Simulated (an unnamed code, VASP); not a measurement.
# CaO in VASP and in the unnamed code

Contents of POSCAR:

```
CaO
1.0
    2.9032089683      0.0239514740      0.0000000000
    0.0239514740      2.9032089683      0.0000000000
    0.0000000000      0.0000000000      2.9032089683
Ca O
1 1
Direct
    0.0000000000      0.0000000000      0.0000000000
    0.5000000000      0.5000000000      0.5000000000
```

Contents of INCAR.step1:

```
SYSTEM = CaO
ALGO     = Normal         ! electronic algorithm
EDIFF    = 1E-4           ! SCF threshold, eV
ENCUT    = 520            ! plane-wave cutoff, eV
GGA      = PE             ! functional
ISMEAR   = 0              ! smearing method
LASPH    = .True.         ! aspherical terms in the spheres
LCHARG   = .False.        ! write CHGCAR
LREAL    = .False.        ! projectors in reciprocal space
LWAVE    = .True.         ! write WAVECAR
NBANDS   = 15             ! bands
NELM     = 100            ! most SCF steps
PREC     = Accurate       ! precision mode
SIGMA    = 0.01           ! smearing width, eV
```

File INCAR.step2:

```
SYSTEM = CaO
ALGO     = Normal         ! electronic algorithm
EDIFF    = 1E-7           ! SCF threshold, eV
ENCUT    = 520            ! plane-wave cutoff, eV
ISIF     = 2              ! what is computed and relaxed
ISMEAR   = 0              ! smearing method
ISTART   = 1            
LASPH    = .True.         ! aspherical terms in the spheres
LCHARG   = .True.         ! write CHGCAR
LELF     = .True.         ! ELF
LMIXTAU  = .True.       
LREAL    = .False.        ! projectors in reciprocal space
LVHAR    = .True.       
LWAVE    = .False.        ! write WAVECAR
METAGGA  = R2SCAN         ! meta-GGA
NBANDS   = 15             ! bands
NELM     = 100            ! most SCF steps
PREC     = Accurate       ! precision mode
SIGMA    = 0.01           ! smearing width, eV
```

KPOINTS

```
k-points
0
Gamma
  8 8 8
  0 0 0
```

Input for the unnamed code:

```yaml
crystal:
  lattice:
    - [2.9032089683, 0.023951474, 0.0]
    - [0.023951474, 2.9032089683, 0.0]
    - [0.0, 0.0, 2.9032089683]
  atoms:
    - { symbol: Ca, position: [0.0, 0.0, 0.0] }
    - { symbol: O, position: [0.5, 0.5, 0.5] }
kpoints:
  mp_grid: { grid: [8, 8, 8] }
  band_path:
    path:
      - [0.0, 0.0, 0.0]
      - [0.0, 0.5, 0.0]
      - [0.5, 0.5, 0.0]
      - [0.5, 0.5, 0.5]
      - [0.0, 0.5, 0.5]
    npoints: 1
hamiltonian:
  xc: r2scan
scf:
  occupations: { method: fixed }
  n_extra_bands: 4
output:
  forces: true
  stress: true
  eigenvalues: true
```

Change from the starting cell: shear_xy strain +1.7%.

Alike in both runs: task single point; functional r2SCAN; k mesh 8 × 8 × 8; no spin polarisation.

|  | VASP | unnamed code |
| --- | --- | --- |
| version | VASP 6.6.1 | unnamed code |
| potentials or method | VASP PAW PBE potentials, release 64 (Ca_sv, O) | plane waves, PAW |
| plane-wave cutoff (eV) | 520 | 500 |
| occupations | gaussian, width 0.01 eV | fixed |
| valence electrons in the cell | 16 | 16 |

|  | VASP | unnamed code | unnamed code less VASP |
| --- | --- | --- | --- |
| gap on the k mesh at the Fermi level (eV) | 3.28 | 3.28 | -0.001 |
| pressure (GPa) | 1.1 | 0.0 | -1.08 |
| traceless stress, the component that is largest in VASP (GPa) | 0.04 | 0.09 | +0.055 |

VASP's potentials were made for PBE, not for r2SCAN.

Run times:

- unnamed code: 7.7 s of wall time on 4 threads (processor not recorded), started by `dft run input.yaml --threads 4 --pin off --max-ram 3686MiB --backend cpu --events-out ev --progress --plain --runs-dir out`.

Each run was timed once on a shared host, so it is rough. A run may also have computed things that aren't shown. The unnamed code was a development build.
